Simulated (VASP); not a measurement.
A run of VASP 6.6.1 is set up as follows.

POSCAR

```
Ir4F
1.0
    2.7182807111      0.0000000000      0.0000000000
    0.0000000000      2.7182807111      0.0000000000
    0.0000000000      0.0000000000     24.7663441720
Ir F
4 1
Direct
    0.5000000000      0.5000000000      0.3432076991
    0.0000000000      0.0000000000      0.4208176488
    0.5000000000      0.5000000000      0.4989389497
    0.0000000000      0.0000000000      0.5725799416
    0.2500000000      0.5000000000      0.6333394809
```

The input INCAR.step1:

```
PREC = Accurate
ENCUT = 520
ISMEAR = 0
SIGMA = 0.1
LREAL = False
LASPH = True
NELM = 80
LDIPOL = True
IDIPOL = 3
DIPOL = 0.5 0.5 0.494
NBANDS = 30
GGA = PE
ALGO = Normal
EDIFF = 1E-4
LWAVE = True
LCHARG = False
```

Contents of INCAR.step2:

```
PREC = Accurate
ENCUT = 520
EDIFF = 1E-6
ISMEAR = 0
SIGMA = 0.1
LREAL = False
LASPH = True
NELM = 80
ALGO = Normal
ISIF = 2
LWAVE = False
LCHARG = False
LDIPOL = True
IDIPOL = 3
DIPOL = 0.5 0.5 0.494
METAGGA = R2SCAN
LMIXTAU = True
NBANDS = 30
ISTART = 1
```

File KPOINTS:

```
regular mesh
0
Gamma
  11 11 1
```

Potentials or basis: VASP PAW PBE potentials, release 64 (Ir, F).

Launch:

```sh
$ cat potpaw_PBE.64/Ir/POTCAR potpaw_PBE.64/F/POTCAR > POTCAR
$ cp INCAR.step1 INCAR
$ mpirun -np 1 vasp_std > vasp.out
$ cp INCAR.step2 INCAR
$ mpirun -np 1 vasp_std > vasp.out
```

(1) What does it give for the largest force?

(2) Estimate the band gap on the k mesh.

Answers

(1) 1.102 eV/Å.

(2) zero (an odd number of electrons rules out a gap without spin polarisation).

Caveat: the PAW data sets were made with another functional, which shifts forces and pressure a little; spin-orbit coupling is left out, which moves the levels of the heavy elements.

The r2SCAN single point behind this (5 atoms in its input) needed 16 min of wall time on one MPI rank of AMD EPYC 7R13 (Zen 3). The host was shared with other jobs.
